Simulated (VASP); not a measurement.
Wanted: the native input for a VASP 6.6.1 run.

```yaml
Task: single point
Functional: PBE
Potentials_or_basis: VASP PAW PBE potentials, release 64 (Cu, I)
Cutoff: 520 eV
k_mesh: 6 × 6 × 6
Occupations: methfessel-paxton, width 0.05 eV
Spin: no spin polarisation
Dipole_correction: no
Further_INCAR_settings: ALGO = Normal; EDIFF = 1e-06; NBANDS = 16
```

The structure of CuI lies in POSCAR:

```
CuI
1.0
    0.0000000000      3.0120429050      3.0120429050
    3.0120429050      0.0000000000      3.0120429050
    3.0120429050      3.0120429050      0.0000000000
Cu I
1 1
Direct
    0.2500000000      0.2500000000      0.2500000000
    0.0000000000      0.0000000000      0.0000000000
```

The input as run:

INCAR

```
SYSTEM = CuI
ALGO = Normal
EDIFF = 1E-6
ENCUT = 520
GGA = PE
ISIF = 2
ISMEAR = 1
LASPH = .True.
LCHARG = .True.
LELF = .True.
LREAL = .False.
LVHAR = .True.
LWAVE = .False.
NBANDS = 16
NELM = 60
PREC = Accurate
SIGMA = 0.05
```

KPOINTS

```
k-points
0
Gamma
  6 6 6
  0 0 0
```

Potentials or basis: VASP PAW PBE potentials, release 64 (Cu, I).

Launch:

```bash
$ cat potpaw_PBE.64/Cu/POTCAR potpaw_PBE.64/I/POTCAR > POTCAR
$ mpirun -np 1 vasp_std > vasp.out
```

Results of the run:

```
Pressure               : 1.2 GPa
Band gap on the k mesh : 1.19 eV
```

Caveat: spin-orbit coupling is left out, which moves the levels of the heavy elements.

Wall time 19 s on 1 thread of Intel(R) Xeon(R) Platinum 8259CL CPU @ 2.50GHz (Skylake/Cascade Lake), on a shared host, peak memory 0.17 GiB.
